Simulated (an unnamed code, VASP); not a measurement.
One calculation of TiAgHg2, two programs

```
Ti Ag Hg
1.0
     4.15000    0.00000    0.00000
     0.00000    4.15000    0.00000
     0.00000    0.00000    3.97880
Ti Ag Hg
1 1 2
Direct
  0.50000 0.50000 0.00000
  0.00000 0.00000 0.00000
  0.00000 0.50000 0.50000
  0.50000 0.00000 0.50000
```

Change from the starting cell: zz strain of -2 %.

Alike in both runs: task single point; functional PBEsol; k mesh 8 × 8 × 8; occupations fermi-dirac, width 0.03 eV; no spin polarisation.

|  | VASP | unnamed code |
| --- | --- | --- |
| version | VASP 6.6.1 | unnamed code |
| potentials or method | VASP PAW PBE potentials, release 64 (Ti_sv, Ag, Hg), cutoff 520 eV | all-electron LAPW, scalar-relativistic |

|  | VASP | unnamed code | unnamed code less VASP |
| --- | --- | --- | --- |
| pressure (GPa) | 11.3 | 10.6 | -0.67 |
| traceless stress, the component that is largest in VASP (GPa) | -0.76 | -0.68 | +0.076 |

VASP's potentials were made for PBE, not for PBEsol. The unnamed code ran all-electron here, and VASP with PAW potentials.

Neither program's run includes spin-orbit coupling.

Cost of the runs:

- unnamed code: 207 s of wall time on 1 thread of an Arm Neoverse V1, started by `dft run input.yaml --threads 1 --pin off --max-ram 4096MiB --backend cpu --events-out ev --progress --plain --runs-dir out`.

Each time is that of a single run on a shared host, so it is rough. A run may also have computed things that aren't shown. The unnamed code was a development build. These times show the scale of the cost.
